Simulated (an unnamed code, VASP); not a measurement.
This is a calculation of MoS2 for VASP 6.6.1.

POSCAR

```
MoS2
1.0
    3.2699360711      0.0000000000      0.0000000000
   -1.6349680355      2.8318477062      0.0000000000
    0.0000000000      0.0000000000      6.3955418068
Mo S
1 2
Direct
    0.0000000000      0.0000000000      0.5000000000
    0.6666666667      0.3333333333      0.7446806800
    0.3333333333      0.6666666667      0.2553193200
```

File INCAR.step1:

```
SYSTEM = MoS2
PREC = Accurate ; ENCUT = 520
ISMEAR = -1 ; SIGMA = 0.05
LREAL = .False. ; LASPH = .True.
NELM = 100 ; NBANDS = 20
GGA = PE ; ALGO = Normal
EDIFF = 1E-4 ; LWAVE = .True.
LCHARG = .False.
```

The input INCAR.step2:

```
SYSTEM = MoS2
PREC = Accurate ; ENCUT = 520
EDIFF = 1E-6 ; ISMEAR = -1
SIGMA = 0.05 ; LREAL = .False.
LASPH = .True. ; NELM = 100
ALGO = Normal ; ISIF = 2
LWAVE = .False. ; LCHARG = .True.
METAGGA = R2SCAN ; LMIXTAU = .True.
LELF = .True. ; LVHAR = .True.
NBANDS = 20 ; ISTART = 1
```

Contents of KPOINTS:

```
Automatic mesh
0
Gamma
  9 9 4
  0 0 0
```

Potentials or basis: VASP PAW PBE potentials, release 64 (Mo_sv, S).

Command:

```bash
$ cat potpaw_PBE.64/Mo_sv/POTCAR potpaw_PBE.64/S/POTCAR > POTCAR
$ cp INCAR.step1 INCAR
$ mpirun -np 1 vasp_std > vasp.out
$ cp INCAR.step2 INCAR
$ mpirun -np 1 vasp_std > vasp.out
```

**Question.** Translate it to the unnamed code. Potentials there: unnamed-code PAW.

**Answer.** As run (the cutoff follows the program's own potentials):

The input input.yaml:

```yaml
crystal:
  lattice:
    - [3.2699360711, 0.0, 0.0]
    - [-1.6349680355, 2.8318477062, 0.0]
    - [0.0, 0.0, 6.3955418068]
  atoms:
    - { symbol: Mo, position: [0.0, 0.0, 0.5] }
    - { symbol: S, position: [0.6666666667, 0.3333333333, 0.74468068] }
    - { symbol: S, position: [0.3333333333, 0.6666666667, 0.25531932] }
hamiltonian:
  xc: r2scan
  pseudopotentials: { kind: paw }
kpoints:
  mp_grid: { grid: [9, 9, 4] }
scf:
  occupations: { method: fermi_dirac, width: 0.05 }
output:
  forces: true
  stress: true
  eigenvalues: true
```

Potentials or basis: unnamed-code PAW.

Run with:

```bash
$ dft run input.yaml --threads 2 --pin off --max-ram 5632MiB --backend cpu --events-out ev --progress --plain --runs-dir out
```

Both were run:

|  | VASP | unnamed code | unnamed code less VASP |
| --- | --- | --- | --- |
| gap on the k mesh at the Fermi level (eV) | none | none | - |
| pressure (GPa) | -4.9 | -5.0 | -0.03 |
| rms of the force components (eV/Å) | 0.242 | 0.245 | +0.0027 |

VASP's potentials were made for PBE, not for r2SCAN. Atom by atom the forces differ by 0.003 eV/Å (rms over components). A gap of «none» marks a metal or a gap that the smearing closes. With one functional, cell and mesh, what is left measures potentials, basis and numerics.

Cost of the runs:

|  | VASP | unnamed code |
| --- | --- | --- |
| wall time | not given | 1.6 s |
| run on | 1 core | 2 threads |
| processor | Intel Xeon 6975P-C (Granite Rapids) | Intel Xeon 6975P-C (Granite Rapids) |
| launch command | `mpirun -np 1 vasp_std > vasp.out` | `dft run input.yaml --threads 2 --pin off --max-ram 5632MiB --backend cpu --events-out ev --progress --plain --runs-dir out` |

Each time is that of a single run on a shared host, so it is rough. A run may also have computed things that aren't shown. The unnamed code was a development build. These times show the scale of the cost.
